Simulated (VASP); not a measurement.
Crystal: GaSb3.

```xyz
4
Lattice="3.2920 1.9006 3.4648 -3.2920 1.9006 3.4648 0.0000 -3.8013 3.4648" Properties=species:S:1:pos:R:3 pbc="T T T"
Ga    0.0000    0.0000    5.1972
Sb    0.0000    1.9006    3.4648
Sb   -1.6460   -0.9503    3.4648
Sb    1.6460   -0.9503    3.4648
```

The cell was generated, and may not be a known phase.

| Quantity | Value |
| --- | --- |
| Program | VASP 6.6.1 |
| Task | relaxation of cell and atoms |
| Functional | PBE |
| Potentials or basis | VASP PAW PBE potentials, release 64 (Ga_d, Sb) |
| Cutoff | 500 eV |
| k mesh | 4 × 4 × 4 |
| Occupations | gaussian, width 0.2 eV |
| Spin | no spin polarisation |

At the start: pressure 7.7 GPa; volume 32.52 Å³/atom.

Problem. Where does the relaxation end?

Solution. Over 8 steps the energy falls by 275.5 meV/atom and the volume is 37.97 Å³/atom (+16.8 %); space group R-3m (No. 166, to 0.1 Å) before and after.

The path:
| step | energy change (eV) | largest force (eV/Å) | pressure (GPa) | volume (Å³) |
| --- | --- | --- | --- | --- |
| 1 | 0.0000 | 0.0000 | 7.72 | 130.07 |
| 2 | -0.6927 | 0.0000 | -1.93 | 161.51 |
| 3 | -0.7052 | 0.0000 | -1.14 | 156.88 |
| 4 | -0.8992 | 0.0000 | -0.74 | 154.19 |
| 5 | -1.0833 | 0.0000 | 0.90 | 147.89 |
| 6 | -1.0827 | 0.0000 | 1.15 | 147.09 |
| 7 | -1.0987 | 0.0000 | -0.26 | 153.89 |
| 8 | -1.1018 | 0.0000 | 0.12 | 151.87 |

Final structure:
```
Ga Sb
1.0
     3.14035    1.81308    4.44567
    -3.14035    1.81308    4.44567
     0.00000   -3.62616    4.44567
Ga Sb
1 3
Direct
  0.50000 0.50000 0.50000
  0.50000 0.50000 0.00000
  0.00000 0.50000 0.50000
  0.50000 0.00000 0.50000
```

Caveat: the volume moved by over 15 % at a fixed basis, so the end points are rough.

The PBE cell relaxation behind this (4 atoms in its input) took 4 min (wall time) on one MPI rank of Intel Xeon (Emerald Rapids). Command: `mpirun -np 1 vasp_std > vasp.out`. The host was shared with other jobs, which can slow a run.
